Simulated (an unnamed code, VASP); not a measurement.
MgS in VASP and in the unnamed code

File INCAR:

```
SYSTEM = MgS
PREC = Accurate
ENCUT = 600
EDIFF = 1E-6
ISMEAR = 0
SIGMA = 0.05
LREAL = .FALSE.
LASPH = .TRUE.
NELM = 120
ALGO = Normal
ISIF = 2
LWAVE = .FALSE.
LCHARG = .FALSE.
GGA = PE
NBANDS = 11
GGA_COMPAT = .FALSE.
```

KPOINTS

```
regular mesh
0
G
  8 8 8
  0 0 0
```

The input POSCAR:

```
MgS
1.0
    0.0000000000      2.6666912500      2.6666912500
    2.6666912500      0.0000000000      2.6666912500
    2.6666912500      2.6666912500      0.0000000000
Mg S
1 1
Direct
    0.0000000000      0.0000000000      0.0000000000
    0.5000000000      0.5000000000      0.5000000000
```

Input for the unnamed code:

```yaml
crystal:
  lattice:
    - [0.0, 2.66669125, 2.66669125]
    - [2.66669125, 0.0, 2.66669125]
    - [2.66669125, 2.66669125, 0.0]
  atoms:
    - { symbol: Mg, position: [0.0, 0.0, 0.0] }
    - { symbol: S, position: [0.5, 0.5, 0.5] }
basis:
  ecutwfc: 420
kpoints:
  mp_grid: { grid: [8, 8, 8] }
hamiltonian:
  xc: pbe
scf:
  occupations: { method: gaussian, width: 0.05 }
output:
  forces: true
  stress: true
  eigenvalues: true
```

Change from the starting cell: strain +0.025 along x and y, +0.025 along z, atoms carried along.

Alike in both runs: task single point; functional PBE; k mesh 8 × 8 × 8; occupations gaussian, width 0.05 eV; no spin polarisation.

|  | VASP | unnamed code |
| --- | --- | --- |
| version | VASP 6.6.1 | unnamed code |
| potentials or method | VASP PAW PBE potentials, release 64 (Mg, S) | scalar-relativistic, plane waves, PAW |
| plane-wave cutoff (eV) | 600 | 420 |
| valence electrons in the cell | 8 | 16 |

|  | VASP | unnamed code | unnamed code less VASP |
| --- | --- | --- | --- |
| gap on the k mesh at the Fermi level (eV) | 2.61 | 2.63 | +0.018 |
| least direct gap on the mesh (eV) | 3.15 | 3.17 | +0.014 |
| pressure (GPa) | -4.1 | -3.9 | +0.25 |

VASP's potentials hold 8 valence electrons a cell and the unnamed code's 16, so a difference there can come from the potentials and not from the codes.

How long it took:

- unnamed code: 0.7 s of wall time on 1 thread of a virtual AMD Turin (Zen 5), started by `dft run input.yaml --threads 1 --pin off --max-ram 2560MiB --backend cpu --events-out ev --progress --plain --runs-dir out`.

Each time is that of a single run on a host shared with other jobs, which can slow it. A run may also have computed things that aren't shown. The unnamed code was a development build.
